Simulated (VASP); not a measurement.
H2: single point with PBEsol

The system is H2, in a box.

```
CELL_PARAMETERS angstrom
11.00000 0.00000 0.00000
0.00000 11.50000 0.00000
0.00000 0.00000 12.00000
ATOMIC_POSITIONS crystal
H 0.50000 0.50000 0.46841
H 0.50000 0.50000 0.53160
```

- Program: VASP 6.6.1
- Task: single point
- Functional: PBEsol
- Potentials or basis: VASP PAW PBE potentials, release 64 (H)
- Cutoff: 500 eV
- k mesh: 1 × 1 × 1
- Occupations: fermi-dirac, width 0.05 eV
- Spin: no spin polarisation
- Dipole correction: no
- Further INCAR settings: ALGO = Normal; EDIFF = 1e-06; NBANDS = 8

```
Largest force : 0.006 eV/Å
```

Forces in eV/Å, atoms in the order of the input:
```
H    0.000  0.000 -0.006
H    0.000  0.000  0.006
```

Levels at points of the mesh, in eV from the Fermi level:
| k point | band 1 | band 2 | band 3 | band 4 | band 5 | band 6 |
| --- | --- | --- | --- | --- | --- | --- |
| (0.00, 0.00, 0.00) | -1.21 | 8.79 | 9.23 | 9.70 | 9.78 | 9.86 |

Wall time 71 s on 1 thread of Intel(R) Xeon(R) Processor (Emerald Rapids), with other jobs on the host, peak memory 0.93 GiB.

Caveat: the PAW data sets were made with another functional, which shifts forces and pressure a little.
